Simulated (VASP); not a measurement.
Write the native input for VASP 6.6.1 that does the following.

| Quantity | Value |
| --- | --- |
| Task | relaxation of cell and atoms |
| Functional | LDA |
| Potentials or basis | VASP PAW LDA potentials, release 64 (Ga_d, Sb) |
| Cutoff | 500 eV |
| k mesh | 10 × 10 × 10 |
| Occupations | gaussian, width 0.1 eV |
| Spin | no spin polarisation |
| Dipole correction | no |
| Further INCAR settings | ALGO = Normal; EDIFF = 1e-07; IBRION = 2; EDIFFG = -0.002; NSW = 100; ISIF = 3 |

The structure of GaSb lies in POSCAR:

```
GaSb
1.0
    0.0000000000      3.0480000000      3.0480000000
    3.0480000000      0.0000000000      3.0480000000
    3.0480000000      3.0480000000      0.0000000000
Ga Sb
1 1
Direct
    0.0000000000      0.0000000000      0.0000000000
    0.2500000000      0.2500000000      0.2500000000
```

One way to write it, as run:

INCAR

```
PREC = Accurate ; ENCUT = 500
EDIFF = 1E-7 ; ISMEAR = 0
SIGMA = 0.1 ; LREAL = F
LASPH = T ; NELM = 120
ALGO = Normal ; ISIF = 3
LWAVE = F ; LCHARG = F
IBRION = 2 ; NSW = 100
EDIFFG = -0.002 ; GGA_COMPAT = F
NELMIN = 4
```

KPOINTS

```
Automatic mesh
0
Gamma
  10 10 10
```

Potentials or basis: VASP PAW LDA potentials, release 64 (Ga_d, Sb).

Command:

```bash
$ cat potpaw_LDA.64/Ga_d/POTCAR potpaw_LDA.64/Sb/POTCAR > POTCAR
$ mpirun -np 1 vasp_std > vasp.out
```

It gave:

* Relaxed volume: 27.77 Å³/atom
* Relaxed cell: a = 4.282 Å, b = 4.282 Å, c = 4.282 Å, α = 60.00°, β = 60.00°, γ = 60.00°
* Space group after relaxing (to 0.1 Å): F-43m (No. 216)
* Energy gained by relaxing: 1.8 meV/atom
* Ionic steps: 3
* Pressure after relaxing: 0.0 GPa
* Band gap on the k mesh: 0.09 eV

Caveat: semilocal functionals underestimate gaps, and a narrow one can read as zero; spin-orbit coupling is left out, which moves the levels of the heavy elements.

It took 36 s on 1 thread of Intel Xeon 8481C, with other jobs on the host, peak memory 0.19 GiB.
